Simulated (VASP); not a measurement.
Write the native input for VASP 6.6.1 that does the following.

```yaml
Task: single point
Functional: PBEsol
Potentials_or_basis: VASP PAW PBE potentials, release 64 (Ac, Sb)
Cutoff: 500 eV
k_mesh: 8 × 8 × 8
Occupations: gaussian, width 0.05 eV
Spin: no spin polarisation
Dipole_correction: no
Further_INCAR_settings: ALGO = Normal; EDIFF = 1e-06; NBANDS = 15
```

The structure of AcSb lies in POSCAR:

```
AcSb
1.0
    4.0255056806      0.0000000000      0.0000000000
    0.0000000000      4.0255056806      0.0000000000
    0.0000000000      0.0000000000      4.0255056806
Ac Sb
1 1
Direct
    0.0000000000      0.0000000000      0.0000000000
    0.5000000000      0.5000000000      0.5000000000
```

One way to write it, as run:

INCAR

```
PREC = Accurate
ENCUT = 500
EDIFF = 1E-6
ISMEAR = 0
SIGMA = 0.05
LREAL = False
LASPH = True
NELM = 200
ALGO = Normal
ISIF = 2
LWAVE = False
LCHARG = True
GGA = PS
LELF = True
LVHAR = True
NBANDS = 15
GGA_COMPAT = False
LMAXMIX = 6
```

KPOINTS

```
regular mesh
0
Gamma
  8 8 8
```

Potentials or basis: VASP PAW PBE potentials, release 64 (Ac, Sb).

The run is started by

```bash
$ cat potpaw_PBE.64/Ac/POTCAR potpaw_PBE.64/Sb/POTCAR > POTCAR
$ mpirun -np 1 vasp_std > vasp.out
```

Results of the run:

```yaml
Pressure: 0.3 GPa
Band_gap_on_the_k_mesh: zero (bands 8 and 9 overlap by 0.58 eV)
```

Caveat: the PAW data sets were made with another functional, which shifts forces and pressure a little; spin-orbit coupling is left out, which moves the levels of the heavy elements.

Wall time 14 s on 1 thread of Intel(R) Xeon(R) Platinum 8559C (Emerald Rapids) (shared host), peak memory 0.2 GiB.
